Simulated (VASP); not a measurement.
# SnO (Pmmn) in VASP: further runs

SnO is run at these levels: HSE06; tasks: single point.

All numbers are computed with VASP 6.6.1; they aren't measurements. Logs are shortened: lines on timing, memory, paths and dates and some standing lists are left out, and cuts for length are marked.

### Step 1. The cell of the first run

Symmetry: Pmmn, No. 59, orthorhombic system. Conventional cell: a = 3.793 Å, b = 4.012 Å, c = 4.758 Å, α = 90.00°, β = 90.00°, γ = 90.00°. Sn (site symmetry mm2) has 4 O at 2.22 to 2.27 Å within 2.9 Å. Within 2.9 Å of O (site symmetry mm2) lie 4 Sn at 2.22 to 2.27 Å and 4 O at 2.76 Å.

### Step 2. Single point, HSE06 (uniaxial y strain +5.8%)

Contents of POSCAR:

```
SnO
1.0
    3.7926488476      0.0000000000      0.0000000000
    0.0000000000      4.0122432159      0.0000000000
    0.0000000000      0.0000000000      4.7582138718
Sn O
2 2
Direct
    0.5000000000      0.0000000000      0.2336491462
    0.0000000000      0.5000000000      0.7663508538
    0.0000000000      0.0000000000     -0.0095154494
    0.5000000000      0.5000000000      0.0095154494
```

Contents of INCAR.step1:

```
ALGO = Normal ; EDIFF = 1E-5
ENCUT = 520 ; GGA = PE
GGA_COMPAT = F ; ISIF = 2
ISMEAR = 0 ; KPAR = 4
LASPH = T ; LREAL = F
LWAVE = T ; NBANDS = 28
NELM = 120 ; PREC = Accurate
SIGMA = 0.01
```

Contents of INCAR.step2:

```
ALGO = Normal ; EDIFF = 1E-6
ENCUT = 520 ; GGA = PE
GGA_COMPAT = F ; HFSCREEN = 0.2079
ISIF = 2 ; ISMEAR = 0
ISTART = 1 ; KPAR = 4
LASPH = T ; LCHARG = T
LHFCALC = T ; LREAL = F
LVHAR = T ; LWAVE = F
NBANDS = 28 ; NELM = 120
PREC = Accurate ; PRECFOCK = Normal
SIGMA = 0.01
```

Contents of KPOINTS:

```
k-points
0
Gamma
  4 4 4
```

Potentials or basis: VASP PAW PBE potentials, release 64 (Sn_d, O).

Command:

```sh
$ cat potpaw_PBE.64/Sn_d/POTCAR potpaw_PBE.64/O/POTCAR > POTCAR
$ cp INCAR.step1 INCAR
$ mpirun -np 4 vasp_std > vasp.out
$ cp INCAR.step2 INCAR
$ mpirun -np 4 vasp_std > vasp.out
```

OUTCAR:

```text
EDIFF = 1E-6
   ENCUT = 520
   GGA = PE
   HFSCREEN = 0.2079
   ISIF = 2
   ISMEAR = 0
   ISTART = 1
   LASPH = T
   LHFCALC = T
   LREAL = F
   NELM = 120
   PREC = Accurate
   PRECFOCK = Normal

 ion  position               nearest neighbor table
   1  0.500  0.000  0.234-   3 2.22   3 2.22   4 2.27   4 2.27   2 3.54   2 3.54   2 3.54   2 3.54
                             2 3.75   2 3.75   2 3.75   2 3.75
   2  0.000  0.500  0.766-   4 2.22   4 2.22   3 2.27   3 2.27   1 3.54   1 3.54   1 3.54   1 3.54
                             1 3.75   1 3.75   1 3.75   1 3.75
   3  0.000  0.000  0.990-   1 2.22   1 2.22   2 2.27   2 2.27
   4  0.500  0.500  0.010-   2 2.22   2 2.22   1 2.27   1 2.27

  LATTYP: Found a simple orthorhombic cell.
 ALAT       =     3.7926488476
 B/A-ratio  =     1.0579000000
 C/A-ratio  =     1.2545885641

  Lattice vectors:

 A1 = (   3.7926488476,   0.0000000000,   0.0000000000)
 A2 = (   0.0000000000,   4.0122432159,   0.0000000000)
 A3 = (   0.0000000000,   0.0000000000,   4.7582138718)

Analysis of symmetry for initial positions (statically):
=====================================================================
 Subroutine PRICEL returns:
 Original cell was already a primitive cell.

 Routine SETGRP: Setting up the symmetry group for a
 simple orthorhombic supercell.

 Subroutine GETGRP returns: Found  8 space group operations
 (whereof  4 operations were pure point group operations)
 out of a pool of  8 trial point group operations.

The static configuration has the point symmetry C_2v.
 The point group associated with its full space group is D_2h.

Analysis of symmetry for dynamics (positions and initial velocities):
=====================================================================
 Subroutine PRICEL returns:
 Original cell was already a primitive cell.

 Routine SETGRP: Setting up the symmetry group for a
 simple orthorhombic supercell.

 Subroutine GETGRP returns: Found  8 space group operations
 (whereof  4 operations were pure point group operations)
 out of a pool of  8 trial point group operations.

The dynamic configuration has the point symmetry C_2v.
 The point group associated with its full space group is D_2h.

 Subroutine INISYM returns: Found  8 space group operations
 (whereof  4 operations are pure point group operations),
 and found     1 'primitive' translations

----------------------------------------------------------------------------------------

                                     Primitive cell

  volume of cell :      72.4059

  direct lattice vectors                    reciprocal lattice vectors
     3.792648848  0.000000000  0.000000000     0.263667964  0.000000000  0.000000000
     0.000000000  4.012243216  0.000000000     0.000000000  0.249237134  0.000000000
     0.000000000  0.000000000  4.758213872     0.000000000  0.000000000  0.210162895

  length of vectors
     3.792648848  4.012243216  4.758213872     0.263667964  0.249237134  0.210162895

  position of ions in fractional coordinates (direct lattice)
     0.500000000  0.000000000  0.233649146
     0.000000000  0.500000000  0.766350854
     0.000000000  0.000000000  0.990484551
     0.500000000  0.500000000  0.009515449

  ion indices of the primitive-cell ions
   primitive index   ion index
                 1           1
                 2           2
                 3           3
                 4           4

----------------------------------------------------------------------------------------

 KPOINTS: k-points

Automatic generation of k-mesh.
 Grid dimensions read from file:
 generate k-points for:    4    4    4

 Generating k-lattice:

  Cartesian coordinates                     Fractional coordinates (reciprocal lattice)
     0.065916991  0.000000000  0.000000000     0.250000000  0.000000000  0.000000000
     0.000000000  0.062309283  0.000000000     0.000000000  0.250000000  0.000000000
     0.000000000  0.000000000  0.052540724     0.000000000  0.000000000  0.250000000

  Length of vectors
     0.065916991  0.062309283  0.052540724

  Shift w.r.t. Gamma in fractional coordinates (k-lattice)
     0.000000000  0.000000000  0.000000000

 Subroutine IBZKPT returns following result:
 ===========================================

 Found     27 irreducible k-points:

 Following reciprocal coordinates:
            Coordinates               Weight
  0.000000  0.000000  0.000000      1.000000
  0.250000  0.000000  0.000000      2.000000
  0.500000  0.000000  0.000000      1.000000
  0.000000  0.250000  0.000000      2.000000
  0.250000  0.250000  0.000000      4.000000
  0.500000  0.250000  0.000000      2.000000
[... 16 lines left out ...]
  0.250000  0.250000  0.500000      4.000000
  0.500000  0.250000  0.500000      2.000000
 [... further k-points ...]
   k-points           NKPTS =     27   k-points in BZ     NKDIM =     64   number of bands    NBANDS=     28
   number of dos      NEDOS =    301   number of ions     NIONS =      4
   total plane-waves  NPLWV =  30240
   dimension x,y,z NGX =    28 NGY =   30 NGZ =   36
   dimension x,y,z NGXF=    56 NGYF=   60 NGZF=   72
   ions per type =               2   2
   NGX,Y,Z   is equivalent  to a cutoff of  12.27, 12.43, 12.58 a.u.
   NGXF,Y,Z  is equivalent  to a cutoff of  24.55, 24.86, 25.16 a.u.
 SYSTEM =  unknown system
   PREC   = accura    normal or accurate (medium, high low for compatibility)
   ISTART =      1    job   : 0-new  1-cont  2-samecut
   ICHARG =      0    charge: 1-file 2-atom 10-const
   ISPIN  =      1    spin polarized calculation?
   LNONCOLLINEAR =      F non collinear calculations
   LSORBIT =      F    spin-orbit coupling
   LASPH  =      T    aspherical Exc in radial PAW
   ENCUT  =  520.0 eV  38.22 Ry    6.18 a.u.   7.05  7.46  8.85*2*pi/ulx,y,z
   NELM   =    120;   NELMIN=  2; NELMDL=  0     # of ELM steps
   EDIFF  = 0.1E-05   stopping-criterion for ELM
   LREAL  =      F    real-space projection
   EDIFFG = 0.1E-04   stopping-criterion for IOM
   NSW    =      0    number of steps for IOM
   IBRION =     -1    ionic relax: 0-MD 1-quasi-New 2-CG
   NFREE  =      0    steps in history (QN), initial steepest desc. (CG)
   ISIF   =      2    stress and relaxation
   ISYM   =      3    0-nonsym 1-usesym 2-fastsym
   POTIM  = 0.5000    time-step for ionic-motion
   TEBEG  =    0.0;   TEEND  =   0.0 temperature during run
   PSTRESS=    0.0 pullay stress
   NELECT =      40.0000    total number of electrons
   NUPDOWN=      -1.0000    fix difference up-down
   EMIN   =  10.00;   EMAX   =-10.00  energy-range for DOS
   EFERMI =   0.00;   METHOD = LEGACY
   ISMEAR =     0;   SIGMA  =   0.01  broadening in eV -4-tet -1-fermi 0-gaus
   EFERMI_NEDOS =   21; number of points for ismear=-14 and -15
   IALGO  =     38    algorithm
   IMIX   =      1    mixing-type and parameters
     AMIX     =   0.40;   BMIX     =  1.00
     AMIX_MAG =   1.60;   BMIX_MAG =  1.00
  volume/ion in A,a.u.               =      18.10       122.15
  Fermi-wavevector in a.u.,A,eV,Ry     =   1.343291  2.538453 24.550783  1.804432
  Thomas-Fermi vector in A             =   2.471377
   LORBIT       =      0    0 simple, 1 ext, 2 COOP (PROOUT), +10 PAW based schemes
   GGA     = PE    functional components
   LHFCALC =     T    Hartree Fock is set to
   PRECFOCK=normal    Normal, Fast or Accurate (Low or Medium for compatibility)
   ENCUT4O =  -1.0   cutoff for four orbital integrals eV
   NKREDX  =     1    reduce k-point grid by
   NKREDY  =     1    reduce k-point grid by
   NKREDZ  =     1    reduce k-point grid by
   AEXX    =    0.2500 exact exchange contribution
   HFSCREEN=    0.2079 screening length (either q_TF or 0.3 A-1)
   HFSCREENC=   0.2079 screening length for correlation (either q_TF or 0.3 A-1)
   ENCUTFOCK=  -1.0 apply spherical cutoff to Coloumb kernel
   IVDW    =     0    specifies the selected vdW correction
   LEPSILON=     F    determine dielectric tensor
   LRPA    =     F    only Hartree local field effects (RPA)
 non-spin polarized calculation
 Gauss-broadening in eV      SIGMA  =   0.01
  energy-cutoff  :      520.00
  volume of cell :       72.41
 maximum number of plane-waves:      1961
  NGX = 24; NGY = 24; NGZ = 28

 number of electron      40.0000007 magnetization

 Free energy of the ion-electron system (eV)
  ---------------------------------------------------
  ext. energy  EPLUGINS =         0.00000000
  ---------------------------------------------------
  free energy    TOTEN  =       -27.95112217 eV

  energy without entropy =      -27.95112217  energy(sigma->0) =      -27.95112217

 E-fermi :   6.2918     XC(G=0):  -8.3447

 val. band max:        6.1970906172   @ k =   0.0000   0.0000   0.0000
 cond. band min:       7.1488365672   @ k =   0.5000   0.5000   0.0000
 fundamental gap:      0.9517459501
 Fermi energy:         6.2917893706

 k-point     1 :       0.0000    0.0000    0.0000
  band No.  band energies     occupation
      1     -17.7343      2.00000
      2     -17.2528      2.00000
      3     -17.2505      2.00000
      4     -17.2481      2.00000
      5     -17.2007      2.00000
      6     -17.1949      2.00000
[... 20 lines left out ...]
     27      14.0474      0.00000
     28      14.5707      0.00000

 k-point     2 :       0.2500    0.0000    0.0000
  band No.  band energies     occupation
      1     -17.7012      2.00000
      2     -17.3721      2.00000
      3     -17.2393      2.00000
      4     -17.2356      2.00000
      5     -17.2207      2.00000
      6     -17.2071      2.00000
[... 20 lines left out ...]
     27      14.3202      0.00000
     28      17.8639      0.00000

 k-point     3 :       0.5000    0.0000    0.0000
  band No.  band energies     occupation
      1     -17.5972      2.00000
      2     -17.5972      2.00000
      3     -17.2181      2.00000
      4     -17.2181      2.00000
      5     -17.2100      2.00000
      6     -17.2100      2.00000
[... 616 lines left out ...]
      3     -17.2347      2.00000
      4     -17.2293      2.00000
      5     -17.2162      2.00000
      6     -17.1914      2.00000
[... 20 lines left out ...]
     27      17.5472      0.00000
     28      17.6101      0.00000

 k-point    24 :       0.5000    0.2500    0.5000
  band No.  band energies     occupation
      1     -17.6101      2.00000
      2     -17.6101      2.00000
      3     -17.2303      2.00000
      4     -17.2303      2.00000
      5     -17.1998      2.00000
      6     -17.1998      2.00000
[... 20 lines left out ...]
     27      17.5131      0.00000
     28      17.5131      0.00000

 [... further k-points ...]

------------------------ aborting loop because EDIFF is reached ----------------------------------------

  FORCE on cell =-STRESS in cart. coord.  units (eV):
  Direction    XX          YY          ZZ          XY          YZ          ZX
  --------------------------------------------------------------------------------------
  -------------------------------------------------------------------------------------
  Total       -1.6842522     -2.0207932      0.3293439      0.0000000      0.0000000      0.0000000
  in kB      -37.2686664    -44.7155542      7.2876311      0.0000000      0.0000000      0.0000000
  external PRESSURE =     -24.8988632 kB  Pullay stress =       0.0000000 kB

 VOLUME and BASIS-vectors are now :
 -----------------------------------------------------------------------------
  energy-cutoff  :      520.00
  volume of cell :       72.41
      direct lattice vectors                 reciprocal lattice vectors
     3.792648848  0.000000000  0.000000000     0.263667964  0.000000000  0.000000000
     0.000000000  4.012243216  0.000000000     0.000000000  0.249237134  0.000000000
     0.000000000  0.000000000  4.758213872     0.000000000  0.000000000  0.210162895

 POSITION                                       TOTAL-FORCE (eV/Angst)
 -----------------------------------------------------------------------------------
      1.89632      0.00000      1.11175         0.000000      0.000000     -0.032597
      0.00000      2.00612      3.64646         0.000000      0.000000      0.032597
      0.00000      0.00000      4.71294         0.000000      0.000000      0.011356
      1.89632      2.00612      0.04528         0.000000      0.000000     -0.011356
 -----------------------------------------------------------------------------------
    total drift:                               -0.000000      0.000000     -0.000000

  FREE ENERGIE OF THE ION-ELECTRON SYSTEM (eV)
  ---------------------------------------------------
  free  energy   TOTEN  =       -27.9511221728 eV

  energy  without entropy=      -27.9511221728  energy(sigma->0) =      -27.95112217
```

It took 22 min on 4 MPI ranks of Intel Xeon Platinum 8375C at 2.90GHz (Ice Lake), shared host; peak memory 0.33 GiB.

Results:

| Quantity | Value |
| --- | --- |
| Free energy | -27.9511 eV |
| Pressure | -2.5 GPa |
| Largest force | 0.033 eV/Å |
| Band gap on the k mesh | 0.95 eV (least direct gap 2.68 eV) |

Forces in eV/Å, atoms in the order of the input:
```
Sn   0.000  0.000 -0.033
Sn   0.000  0.000  0.033
O    0.000  0.000  0.011
O    0.000  0.000 -0.011
```

Levels at points of the mesh, in eV from the valence-band top:
```
           k point  band 18  band 19  band 20  band 21  band 22  band 23
(0.00, 0.00, 0.00)    -3.85    -3.74     0.00     2.82     5.27     5.33
(0.50, 0.00, 0.00)    -5.47    -2.50    -2.50     4.01     4.01     6.74
(0.00, 0.50, 0.00)    -5.33    -2.70    -2.70     4.37     4.37     6.69
(0.50, 0.50, 0.00)    -3.10    -1.73    -1.73     0.95     0.95     5.66
(0.00, 0.00, 0.50)    -3.75    -2.91    -2.09     2.28     3.46     4.16
(0.50, 0.00, 0.50)    -5.51    -1.70    -1.70     3.62     3.62     6.17
(0.00, 0.50, 0.50)    -5.35    -1.70    -1.70     3.43     3.43     6.61
(0.50, 0.50, 0.50)    -3.12    -2.62    -2.62     3.36     3.36     5.15
```

Caveat: the cell differs from its parent crystal (uniaxial y strain +5.8%); the stress differs along the axes, from -4 to 1 GPa; the PAW data sets were made with another functional, which shifts forces and pressure a little; spin-orbit coupling is left out, which moves the levels of the heavy elements.

[end of part 1 of 2]
